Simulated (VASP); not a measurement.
Wanted: the native input for a VASP 6.6.1 run.

```
Task                   : single point
Functional             : LDA
Potentials or basis    : VASP PAW LDA potentials, release 64 (In_d, Sb)
Cutoff                 : 500 eV
k mesh                 : 12 × 12 × 12
Occupations            : gaussian, width 0.1 eV
Spin                   : no spin polarisation
Dipole correction      : no
Further INCAR settings : ALGO = Normal; EDIFF = 1e-06; NBANDS = 16
```

The structure of InSb lies in POSCAR:

```
InSb
1.0
    0.0000000000      3.2251838683      3.2251838683
    3.2251838683      0.0000000000      3.2251838683
    3.2251838683      3.2251838683      0.0000000000
In Sb
1 1
Direct
    0.0000000000      0.0000000000      0.0000000000
    0.2500000000      0.2500000000      0.2500000000
```

One way to write it, as run:

INCAR

```
SYSTEM = InSb
PREC = Accurate ; ENCUT = 500
EDIFF = 1E-6 ; ISMEAR = 0
SIGMA = 0.1 ; LREAL = .False.
LASPH = .True. ; NELM = 120
ALGO = Normal ; ISIF = 2
LWAVE = .False. ; LCHARG = .True.
GGA = CA ; LELF = .True.
LVHAR = .True. ; NBANDS = 16
GGA_COMPAT = .False.
```

KPOINTS

```
regular mesh
0
Gamma
  12 12 12
  0 0 0
```

Potentials or basis: VASP PAW LDA potentials, release 64 (In_d, Sb).

The run is started by

```sh
$ cat potpaw_LDA.64/In_d/POTCAR potpaw_LDA.64/Sb/POTCAR > POTCAR
$ mpirun -np 1 vasp_std > vasp.out
```

Results of the run:

```json
{"Pressure": "0.1 GPa", "Band gap on the k mesh": "zero (filled and empty bands touch)"}
```

Caveat: semilocal functionals underestimate gaps, and a narrow one can read as zero; spin-orbit coupling is left out, which moves the levels of the heavy elements.

It took 76 s on 1 thread of Intel Xeon 8481C, on a shared host, peak memory 0.22 GiB.
